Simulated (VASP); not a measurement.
Fe, 2 atoms in the cell. The typed cell holds 2 atoms: a = 2.415 Å, b = 2.647 Å, c = 4.273 Å, α = 89.96°, β = 89.90°, γ = 63.01°. 

- Program: VASP 6.6.1
- Task: single point
- Functional: PBEsol
- Potentials or basis: VASP PAW PBE potentials, release 64 (Fe)
- Cutoff: 520 eV
- k mesh: 8 × 8 × 4
- Occupations: gaussian, width 0.1 eV
- Spin: collinear spin, ferromagnetic start
- Starting moments: [4.0, 4.0] μB
- Dipole correction: no
- Further INCAR settings: ALGO = Normal; EDIFF = 1e-07; NBANDS = 19

Potentials or basis: VASP PAW PBE potentials, release 64 (Fe).

Launch:

```console
$ cat potpaw_PBE.64/Fe/POTCAR > POTCAR
$ mpirun -np 1 vasp_std > vasp.out
```

Hardware: 1 thread of Intel(R) Xeon(R) 6975P-C (Granite Rapids), on a shared host.

Problem. How long does it take, and how much memory?

Solution. Run time: 51 s on 1 thread of Intel(R) Xeon(R) 6975P-C (Granite Rapids), with other jobs on the host, peak memory 0.2 GiB. Counts: scf iterations 15, k points 132.
